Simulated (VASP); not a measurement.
Input of a VASP 6.6.1 run:

The input INCAR:

```
SYSTEM = TaGe3W2
  ALGO = Normal
  EDIFF = 1E-6
  ENCUT = 500
  GGA = PE
  GGA_COMPAT = .FALSE.
  ISIF = 2
  ISMEAR = 0
  LASPH = .TRUE.
  LCHARG = .FALSE.
  LREAL = .FALSE.
  LWAVE = .FALSE.
  NBANDS = 50
  NELM = 120
  PREC = Accurate
  SIGMA = 0.2
```

KPOINTS

```
k-points
0
G
  4 4 3
  0 0 0
```

The input POSCAR:

```
TaGe3W2
1.0
    4.6628639869     -0.0000000030      0.0000000000
   -2.3314319908      4.0381586685      0.0000000000
    0.0000000000      0.0000000000      5.2434707047
Ta Ge W
1 3 2
Direct
    0.0000000000      0.0000000000      0.0000000000
    0.3333333333      0.6666666667      0.6899010962
    0.6666666667      0.3333333333      0.3100989038
    0.0000000000      0.0000000000      0.5000000000
    0.3333333333      0.6666666667      0.1845969958
    0.6666666667      0.3333333333      0.8154030042
```

Potentials or basis: VASP PAW PBE potentials, release 64 (Ta_pv, Ge_d, W_sv).

Run with:

```sh
$ cat potpaw_PBE.64/Ta_pv/POTCAR potpaw_PBE.64/Ge_d/POTCAR potpaw_PBE.64/W_sv/POTCAR > POTCAR
$ mpirun -np 1 vasp_std > vasp.out
```

Problem. Estimate the band gap on the k mesh.

Solution. Zero (an odd number of electrons rules out a gap without spin polarisation).

Problem. What does it give for the pressure?

Solution. 0.3 GPa.

Problem. What does it give for the largest force?

Solution. 0.030 eV/Å.

Forces in eV/Å, atoms in the order of the input:
```
Ta   0.000  0.000  0.000
Ge   0.000  0.000 -0.030
Ge   0.000  0.000  0.030
Ge   0.000  0.000  0.000
W    0.000  0.000  0.012
W    0.000  0.000 -0.012
```

Caveat: the k points lie up to 0.40 Å⁻¹ apart, too coarse for converged energies and pressures of a metal; spin-orbit coupling is left out, which moves the levels of the heavy elements; an odd number of electrons without spin polarisation forces a metal; a magnetic or distorted state may lie lower.

Timing: the PBE single point behind this (6 atoms in its input) took 69 s of wall time on one MPI rank of Intel Xeon 8481C. The host was shared with other jobs.
